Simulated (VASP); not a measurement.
The system is SiSbSe.

```xyz
3
Lattice="3.5419 0.0000 0.0000 0.0000 3.5419 0.0000 0.0000 0.0000 6.9368" Properties=species:S:1:pos:R:3 pbc="T T T"
Si    0.0000    0.0000    0.0000
Sb    0.0000    0.0000    3.4684
Se    1.7710    1.7710    0.0000
```

The cell was generated, and may not be a known phase.

| Quantity | Value |
| --- | --- |
| Program | VASP 6.6.1 |
| Task | relaxation of cell and atoms |
| Functional | PBE |
| Potentials or basis | VASP PAW PBE potentials, release 64 (Si, Sb, Se) |
| Cutoff | 500 eV |
| k mesh | 6 × 6 × 3 |
| Occupations | gaussian, width 0.2 eV |
| Spin | no spin polarisation |

At the start: pressure -4.4 GPa; volume 29.01 Å³/atom.

Task: Where does the relaxation end?

Result: Over 8 steps the energy falls by 182.7 meV/atom and the volume is 23.90 Å³/atom (-17.6 %); space group P4/mmm (No. 123, to 0.1 Å) before and after.

Step by step:
| step | energy change (eV) | largest force (eV/Å) | pressure (GPa) | volume (Å³) |
| --- | --- | --- | --- | --- |
| 1 | 0.0000 | 0.0000 | -4.36 | 87.02 |
| 2 | -0.2756 | 0.0000 | -1.01 | 77.41 |
| 3 | -0.3420 | 0.0000 | 1.90 | 72.54 |
| 4 | -0.5101 | 0.0000 | 1.78 | 70.21 |
| 5 | -0.5305 | 0.0000 | 2.33 | 69.09 |
| 6 | -0.5308 | 0.0000 | 2.27 | 69.19 |
| 7 | -0.5480 | 0.0000 | -0.14 | 71.85 |
| 8 | -0.5480 | 0.0000 | -0.01 | 71.69 |

Final structure:
```xyz
3
Lattice="3.5287 0.0000 0.0000 0.0000 3.5287 0.0000 0.0000 0.0000 5.7575" Properties=species:S:1:pos:R:3 pbc="T T T"
Si    0.0000    0.0000    5.7575
Sb    0.0000    0.0000    2.8787
Se    1.7644    1.7644    0.0000
```

Caveat: the volume moved by over 15 % at a fixed basis, so the end points are rough; an odd number of electrons without spin polarisation forces a metal; a magnetic or distorted state may lie lower.

Time and hardware: the PBE cell relaxation behind this (3 atoms in its input) took 91 s (wall time) on one MPI rank of Intel Xeon 8481C. Launch command: `mpirun -np 1 vasp_std > vasp.out`. The host was shared, so the time is rough.
